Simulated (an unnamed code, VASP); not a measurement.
## One calculation of Sc5Te, two programs

```
CELL_PARAMETERS angstrom
3.16718 0.00000 0.00000
0.00000 3.16718 0.00000
0.00000 0.00000 13.41609
ATOMIC_POSITIONS crystal
Sc 0.50000 0.50000 0.33448
Sc 0.50000 0.50000 0.66552
Sc 0.00000 0.00000 0.17599
Sc 0.00000 0.00000 0.82401
Sc 0.00000 0.00000 0.50000
Te 0.50000 0.50000 0.00000
```

Change from the starting cell: species swapped into the Hf5Pb type (P4/mmm, No. 123).

Alike in both runs: task single point; functional PBE; k mesh 6 × 6 × 2; occupations gaussian, width 0.1 eV; no spin polarisation.

|  | VASP | unnamed code |
| --- | --- | --- |
| version | VASP 6.6.1 | unnamed code |
| potentials or method | VASP PAW PBE potentials, release 64 (Sc_sv, Te) | scalar-relativistic, plane waves, PAW |
| plane-wave cutoff (eV) | 520 | 420 |
| valence electrons in the cell | 61 | 71 |

```csv
,VASP,unnamed code,unnamed code less VASP
gap on the k mesh at the Fermi level (eV),none,none,-
pressure (GPa),7.1,7.1,-0.06
"traceless stress, the component that is largest in VASP (GPa)",-2.52,-2.53,-0.009
rms of the force components (eV/Å),0.229,0.230,+0.0009
```

Atom by atom the forces differ by 0.001 eV/Å (rms over components). A gap of «none» marks a metal or a gap that the smearing closes. VASP's potentials hold 61 valence electrons a cell and the unnamed code's 71, so a difference there can come from the potentials and not from the codes.

Spin-orbit coupling is off throughout.

Run times:

|  | VASP | unnamed code |
| --- | --- | --- |
| wall time | not given | 8 s |
| run on | 1 core | 1 thread |
| processor | virtual AMD Turin | Arm Neoverse V1 |
| launch command | `mpirun -np 1 vasp_std > vasp.out` | `dft run input.yaml --threads 1 --pin off --max-ram 2560MiB --backend cpu --events-out ev --progress --plain --runs-dir out` |

Each run was timed once on a shared host, so it is rough. A run may also have computed things that aren't shown. The unnamed code was a development build.
